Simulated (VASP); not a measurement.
# TiSi in VASP: notebook

TiSi is run at these levels: LDA; tasks: single point.

Program: VASP 6.6.1. These are calculated values, not measurements. Logs are shortened: lines on timing, memory, paths and dates and some standing lists are left out, and cuts for length are marked.

**1. The cell of the first run**

The typed cell holds 2 atoms: a = 3.725 Å, b = 2.746 Å, c = 2.746 Å, α = 80.36°, β = 90.00°, γ = 90.00°.

**2. Single point, LDA**

INCAR

```
SYSTEM = TiSi
ALGO = Normal ; EDIFF = 1E-6
ENCUT = 500 ; GGA = CA
GGA_COMPAT = .False. ; ISIF = 2
ISMEAR = -1 ; LASPH = .True.
LCHARG = .False. ; LREAL = .False.
LWAVE = .False. ; NBANDS = 15
NELM = 120 ; PREC = Accurate
SIGMA = 0.05
```

KPOINTS

```
k-points
0
Gamma
  7 9 9
  0 0 0
```

POSCAR

```
TiSi
1.0
    3.7254095883      0.0000000000      0.0000000000
    0.0000000000      1.7717232653      2.0980652890
    0.0000000000     -1.7717232653      2.0980652890
Ti Si
1 1
Direct
    0.0000000000      0.0505243207      0.0505243207
    0.5000000000      0.5509756793      0.5509756793
```

Potentials or basis: VASP PAW LDA potentials, release 64 (Ti_sv, Si).

Launch:

```console
cat potpaw_LDA.64/Ti_sv/POTCAR potpaw_LDA.64/Si/POTCAR > POTCAR
mpirun -np 1 vasp_std > vasp.out
```

OUTCAR:

```text
SYSTEM = TiSi
   EDIFF = 1E-6
   ENCUT = 500
   GGA = CA
   ISIF = 2
   ISMEAR = -1
   LASPH = .True.
   LREAL = .False.
   NELM = 120
   PREC = Accurate

 ion  position               nearest neighbor table
   1  0.000  0.051  0.051-   2 2.57   2 2.57   2 2.57   2 2.57   2 2.80   2 2.80   2 2.81   2 2.81

   2  0.500  0.551  0.551-   1 2.57   1 2.57   1 2.57   1 2.57   1 2.80   1 2.80   1 2.81   1 2.81

  LATTYP: Found a base centered orthorhombic cell.
 ALAT       =     3.5434465306
 B/A-ratio  =     1.1841946934
 C/A-ratio  =     1.0513519976

  Lattice vectors:

 A1 = (   0.0000000000,   1.7717232653,  -2.0980652890)
 A2 = (   0.0000000000,   1.7717232653,   2.0980652890)
 A3 = (   3.7254095883,   0.0000000000,   0.0000000000)

Analysis of symmetry for initial positions (statically):
=====================================================================
 Subroutine PRICEL returns:
 Original cell was already a primitive cell.

 Routine SETGRP: Setting up the symmetry group for a
 base centered orthorhombic supercell.

 Subroutine GETGRP returns: Found  4 space group operations
 (whereof  4 operations were pure point group operations)
 out of a pool of  8 trial point group operations.

The static configuration has the point symmetry C_2v.

Analysis of symmetry for dynamics (positions and initial velocities):
=====================================================================
 Subroutine PRICEL returns:
 Original cell was already a primitive cell.

 Routine SETGRP: Setting up the symmetry group for a
 base centered orthorhombic supercell.

 Subroutine GETGRP returns: Found  4 space group operations
 (whereof  4 operations were pure point group operations)
 out of a pool of  8 trial point group operations.

The dynamic configuration has the point symmetry C_2v.

 Subroutine INISYM returns: Found  4 space group operations
 (whereof  4 operations are pure point group operations),
 and found     1 'primitive' translations

----------------------------------------------------------------------------------------

                                     Primitive cell

  volume of cell :      27.6961

  direct lattice vectors                    reciprocal lattice vectors
     3.725409588  0.000000000  0.000000000     0.268426861  0.000000000  0.000000000
     0.000000000  1.771723265  2.098065289     0.000000000  0.282211116  0.238314795
     0.000000000 -1.771723265  2.098065289     0.000000000 -0.282211116  0.238314795

  length of vectors
     3.725409588  2.746066512  2.746066512     0.268426861  0.369373870  0.369373870

  position of ions in fractional coordinates (direct lattice)
     0.000000000  0.050524321  0.050524321
     0.500000000  0.550975679  0.550975679

  ion indices of the primitive-cell ions
   primitive index   ion index
                 1           1
                 2           2

----------------------------------------------------------------------------------------

 KPOINTS: k-points

Automatic generation of k-mesh.
 Grid dimensions read from file:
 generate k-points for:    7    9    9

 Generating k-lattice:

  Cartesian coordinates                     Fractional coordinates (reciprocal lattice)
     0.038346694  0.000000000  0.000000000     0.142857143  0.000000000  0.000000000
     0.000000000  0.031356791  0.026479422     0.000000000  0.111111111  0.000000000
     0.000000000 -0.031356791  0.026479422     0.000000000  0.000000000  0.111111111

  Length of vectors
     0.038346694  0.041041541  0.041041541

  Shift w.r.t. Gamma in fractional coordinates (k-lattice)
     0.000000000  0.000000000  0.000000000

 Subroutine IBZKPT returns following result:
 ===========================================

 Found    100 irreducible k-points:

 Following reciprocal coordinates:
            Coordinates               Weight
  0.000000  0.000000  0.000000      1.000000
  0.142857  0.000000  0.000000      2.000000
  0.285714  0.000000  0.000000      2.000000
  0.428571  0.000000  0.000000      2.000000
  0.000000  0.111111  0.000000      4.000000
  0.142857  0.111111  0.000000      8.000000
[... 16 lines left out ...]
  0.285714  0.111111  0.111111      4.000000
  0.428571  0.111111  0.111111      4.000000
 [... further k-points ...]
   k-points           NKPTS =    100   k-points in BZ     NKDIM =    100   number of bands    NBANDS=     15
   number of dos      NEDOS =    301   number of ions     NIONS =      2
   total plane-waves  NPLWV =  11200
   dimension x,y,z NGX =    28 NGY =   20 NGZ =   20
   dimension x,y,z NGXF=    56 NGYF=   40 NGZF=   40
   ions per type =               1   1
   NGX,Y,Z   is equivalent  to a cutoff of  12.49, 12.11, 12.11 a.u.
   NGXF,Y,Z  is equivalent  to a cutoff of  24.99, 24.22, 24.22 a.u.
 SYSTEM =  TiSi
   PREC   = accura    normal or accurate (medium, high low for compatibility)
   ISTART =      0    job   : 0-new  1-cont  2-samecut
   ICHARG =      2    charge: 1-file 2-atom 10-const
   ISPIN  =      1    spin polarized calculation?
   LNONCOLLINEAR =      F non collinear calculations
   LSORBIT =      F    spin-orbit coupling
   LASPH  =      T    aspherical Exc in radial PAW
   ENCUT  =  500.0 eV  36.75 Ry    6.06 a.u.   6.79  5.01  5.01*2*pi/ulx,y,z
   NELM   =    120;   NELMIN=  2; NELMDL= -5     # of ELM steps
   EDIFF  = 0.1E-05   stopping-criterion for ELM
   LREAL  =      F    real-space projection
   EDIFFG = 0.1E-04   stopping-criterion for IOM
   NSW    =      0    number of steps for IOM
   IBRION =     -1    ionic relax: 0-MD 1-quasi-New 2-CG
   NFREE  =      0    steps in history (QN), initial steepest desc. (CG)
   ISIF   =      2    stress and relaxation
   ISYM   =      2    0-nonsym 1-usesym 2-fastsym
   POTIM  = 0.5000    time-step for ionic-motion
   TEBEG  =    0.0;   TEEND  =   0.0 temperature during run
   PSTRESS=    0.0 pullay stress
   NELECT =      16.0000    total number of electrons
   NUPDOWN=      -1.0000    fix difference up-down
   EMIN   =  10.00;   EMAX   =-10.00  energy-range for DOS
   EFERMI =   0.00;   METHOD = LEGACY
   ISMEAR =    -1;   SIGMA  =   0.05  broadening in eV -4-tet -1-fermi 0-gaus
   EFERMI_NEDOS =   21; number of points for ismear=-14 and -15
   IALGO  =     38    algorithm
   IMIX   =      4    mixing-type and parameters
     AMIX     =   0.40;   BMIX     =  1.00
     AMIX_MAG =   1.60;   BMIX_MAG =  1.00
  volume/ion in A,a.u.               =      13.85        93.45
  Fermi-wavevector in a.u.,A,eV,Ry     =   1.363458  2.576563 25.293482  1.859018
  Thomas-Fermi vector in A             =   2.489859
   LORBIT       =      0    0 simple, 1 ext, 2 COOP (PROOUT), +10 PAW based schemes
   GGA     = CA    functional components
   LHFCALC =     F    Hartree Fock is set to
   AEXX    =    0.0000 exact exchange contribution
   IVDW    =     0    specifies the selected vdW correction
   LEPSILON=     F    determine dielectric tensor
   LRPA    =     F    only Hartree local field effects (RPA)
 non-spin polarized calculation
  energy-cutoff  :      500.00
  volume of cell :       27.70
 maximum number of plane-waves:       729
 NGX is ok and might be reduce to    28

 number of electron      16.0000003 magnetization

 Free energy of the ion-electron system (eV)
  ---------------------------------------------------
  ext. energy  EPLUGINS =         0.00000000
  ---------------------------------------------------
  free energy    TOTEN  =       -15.76553530 eV

  energy without entropy =      -15.75619299  energy(sigma->0) =      -15.76086415

 E-fermi :  10.5694     XC(G=0): -12.1814

 val. band max:       10.5668240336   @ k =   0.4286   0.1111   0.1111
 cond. band min:      10.5784372103   @ k =   0.0000   0.4444   0.3333
 fundamental gap:      0.0116131767
 Fermi energy:        10.5694116475

 k-point     1 :       0.0000    0.0000    0.0000
  band No.  band energies     occupation
      1     -45.2678      2.00000
      2     -22.0749      2.00000
      3     -21.6164      2.00000
      4     -21.4820      2.00000
      5      -1.3005      2.00000
      6       8.1102      2.00000
      7       9.1227      2.00000
      8       9.4540      2.00000
      9      12.3288      0.00000
     10      13.0940      0.00000
     11      13.5845      0.00000
     12      16.0893      0.00000
     13      16.9289      0.00000
     14      17.5054      0.00000
     15      19.3757      0.00000

 k-point     2 :       0.1429    0.0000    0.0000
  band No.  band energies     occupation
      1     -45.2673      2.00000
      2     -22.0861      2.00000
      3     -21.6159      2.00000
      4     -21.4816      2.00000
      5      -1.0935      2.00000
      6       6.9780      2.00000
      7       9.5114      2.00000
      8       9.9129      2.00000
      9      12.0444      0.00000
     10      12.9404      0.00000
     11      13.6025      0.00000
     12      16.6690      0.00000
     13      17.2694      0.00000
     14      18.1232      0.00000
     15      19.0261      0.00000

 k-point     3 :       0.2857    0.0000    0.0000
  band No.  band energies     occupation
      1     -45.2661      2.00000
      2     -22.1112      2.00000
      3     -21.6149      2.00000
      4     -21.4807      2.00000
      5      -0.5412      2.00000
      6       5.4145      2.00000
      7       9.6472      2.00000
      8      10.7103      0.11283
      9      11.5600      0.00000
     10      12.6481      0.00000
     11      13.6426      0.00000
     12      17.9835      0.00000
     13      18.0823      0.00000
     14      18.3261      0.00000
     15      19.3532      0.00000
[... 343 lines left out ...]
 k-point    23 :       0.2857    0.1111    0.1111
  band No.  band energies     occupation
      1     -45.2464      2.00000
      2     -22.0902      2.00000
      3     -21.6671      2.00000
      4     -21.5652      2.00000
      5      -0.1672      2.00000
      6       5.7830      2.00000
      7       9.8848      2.00000
      8      10.6492      0.33719
      9      11.0332      0.00019
     10      12.6311      0.00000
     11      13.1156      0.00000
     12      16.3962      0.00000
     13      17.1428      0.00000
     14      19.7271      0.00000
     15      20.9406      0.00000

 k-point    24 :       0.4286    0.1111    0.1111
  band No.  band energies     occupation
      1     -45.2455      2.00000
      2     -22.1093      2.00000
      3     -21.6662      2.00000
      4     -21.5641      2.00000
      5       0.3795      2.00000
      6       4.7044      2.00000
      7      10.0917      1.99986
      8      10.5668      1.02587
      9      11.2992      0.00000
     10      12.3938      0.00000
     11      12.9684      0.00000
     12      17.1051      0.00000
     13      17.2341      0.00000
     14      21.1691      0.00000
     15      21.2682      0.00000

 [... further k-points ...]

------------------------ aborting loop because EDIFF is reached ----------------------------------------

  FORCE on cell =-STRESS in cart. coord.  units (eV):
  Direction    XX          YY          ZZ          XY          YZ          ZX
  --------------------------------------------------------------------------------------
  -------------------------------------------------------------------------------------
  Total        0.3427129      0.0836359     -0.3470343      0.0000000      0.0000000      0.0000000
  in kB       19.8254057      4.8382063    -20.0753920      0.0000000      0.0000000      0.0000000
  external PRESSURE =       1.5294067 kB  Pullay stress =       0.0000000 kB

 VOLUME and BASIS-vectors are now :
 -----------------------------------------------------------------------------
  energy-cutoff  :      500.00
  volume of cell :       27.70
      direct lattice vectors                 reciprocal lattice vectors
     3.725409588  0.000000000  0.000000000     0.268426861  0.000000000  0.000000000
     0.000000000  1.771723265  2.098065289     0.000000000  0.282211116  0.238314795
     0.000000000 -1.771723265  2.098065289     0.000000000 -0.282211116  0.238314795

 POSITION                                       TOTAL-FORCE (eV/Angst)
 -----------------------------------------------------------------------------------
      0.00000      0.00000      0.21201         0.000000      0.000000      0.001677
      1.86270      0.00000      2.31197         0.000000      0.000000     -0.001677
 -----------------------------------------------------------------------------------
    total drift:                               -0.000000     -0.000000     -0.000014

  FREE ENERGIE OF THE ION-ELECTRON SYSTEM (eV)
  ---------------------------------------------------
  free  energy   TOTEN  =       -15.7655353023 eV

  energy  without entropy=      -15.7561929925  energy(sigma->0) =      -15.76086415
```

Wall time 33 s (1 thread of Intel Xeon 8481C, shared host); peak memory 0.15 GiB.

What came out:

* Free energy: -15.7655 eV
* Pressure: 0.2 GPa
* Band gap on the k mesh: zero (bands 8 and 9 overlap by 1.61 eV)

Levels at points of the mesh, in eV from the Fermi level:
```
           k point  band 5  band 6  band 7  band 8  band 9  band 10  band 11  band 12
(0.00, 0.00, 0.00)  -11.87   -2.46   -1.45   -1.12    1.76     2.52     3.02     5.52
```

**3. Single point, LDA**

This run uses another cell than the first one, of 13.82 Å³/atom.

INCAR

```
PREC = Accurate
ENCUT = 500
EDIFF = 1E-6
ISMEAR = -1
SIGMA = 0.05
LREAL = False
LASPH = True
NELM = 120
ALGO = Normal
ISIF = 2
LWAVE = False
LCHARG = False
GGA = CA
NBANDS = 15
GGA_COMPAT = False
```

KPOINTS

```
Automatic mesh
0
Gamma
  9 9 7
```

POSCAR

```
TiSi
1.0
    1.7819854336     -2.0777562122      0.0000000000
    1.7819854336      2.0777562122      0.0000000000
    0.0000000000      0.0000000000      3.7323186266
Ti Si
1 1
Direct
    0.5000000000      0.5000000000      0.0000000000
    0.0000000000      0.0000000000      0.5000000000
```

Potentials or basis: VASP PAW LDA potentials, release 64 (Ti_sv, Si).

Launch:

```console
cat potpaw_LDA.64/Ti_sv/POTCAR potpaw_LDA.64/Si/POTCAR > POTCAR
mpirun -np 1 vasp_std > vasp.out
```

Wall time 36 s (1 thread of Intel Xeon 8481C, shared host); peak memory 0.15 GiB.

The run converged. Its results:

```
Free energy            : -15.7687 eV
Pressure               : 0.1 GPa
Band gap on the k mesh : zero (bands 8 and 9 overlap by 1.52 eV)
```

Stress tensor (GPa, compression positive):
```
-0.34  0.00  0.00
 0.00 -1.00  0.00
 0.00  0.00  1.76
```

Levels at points of the mesh, in eV from the Fermi level:
| k point | band 6 | band 7 | band 8 | band 9 | band 10 | band 11 |
| --- | --- | --- | --- | --- | --- | --- |
| (0.00, 0.00, 0.00) | -2.50 | -1.52 | -1.18 | 1.78 | 2.49 | 3.09 |
